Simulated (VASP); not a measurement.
Write the native input for VASP 6.6.1 that does the following.

```yaml
Task: relaxation of cell and atoms
Functional: PBE
Potentials_or_basis: VASP PAW PBE potentials, release 64 (W_sv, F)
Cutoff: 600 eV
k_mesh: 10 × 10 × 10
Occupations: gaussian, width 0.02 eV
Spin: no spin polarisation
Hubbard_terms: W d U = 6.2 eV
Dipole_correction: no
Further_INCAR_settings: ALGO = Normal; EDIFF = 1e-07; IBRION = 2; EDIFFG = -0.01; NSW = 80; ISIF = 3
```

The structure of WF2 lies in POSCAR:

```
WF2
1.0
    0.0000000000      2.6797043382      2.6797043382
    2.6797043382      0.0000000000      2.6797043382
    2.6797043382      2.6797043382      0.0000000000
W F
1 2
Direct
    0.0000000000      0.0000000000      0.0000000000
    0.2500000000      0.2500000000      0.2500000000
    0.7500000000      0.7500000000      0.7500000000
```

One way to write it, as run:

INCAR

```
PREC = Accurate
ENCUT = 600
EDIFF = 1E-7
ISMEAR = 0
SIGMA = 0.02
LREAL = False
LASPH = True
NELM = 150
ALGO = Normal
ISIF = 3
LWAVE = False
LCHARG = False
LMAXMIX = 4
LDAU = True
LDAUTYPE = 2
LDAUL = 2 -1
LDAUU = 6.2 0
LDAUJ = 0 0
LDAUPRINT = 1
GGA = PE
IBRION = 2
NSW = 80
EDIFFG = -0.01
```

KPOINTS

```
regular mesh
0
Gamma
  10 10 10
```

Potentials or basis: VASP PAW PBE potentials, release 64 (W_sv, F).

The run is started by

```sh
$ cat potpaw_PBE.64/W_sv/POTCAR potpaw_PBE.64/F/POTCAR > POTCAR
$ mpirun -np 1 vasp_std > vasp.out
```

Results of the run:

```yaml
Relaxed_volume: 12.85 Å³/atom
Relaxed_cell: a = 3.792 Å, b = 3.792 Å, c = 3.792 Å, α = 60.00°, β = 60.00°, γ = 60.00°
Space_group_after_relaxing_to_0.1_Å: Fm-3m (No. 225)
Energy_gained_by_relaxing: 0.0 meV/atom
Ionic_steps: 2
Pressure_after_relaxing: -0.1 GPa
Band_gap_on_the_k_mesh: zero (bands 14 and 15 overlap by 0.05 eV)
```

Caveat: spin-orbit coupling is left out, which moves the levels of the heavy elements; U without spin polarisation on a metal has little footing.

It took 59 s on 1 thread of Intel(R) Xeon(R) Platinum 8259CL CPU @ 2.50GHz (Skylake/Cascade Lake), with other jobs on the host, peak memory 0.2 GiB.
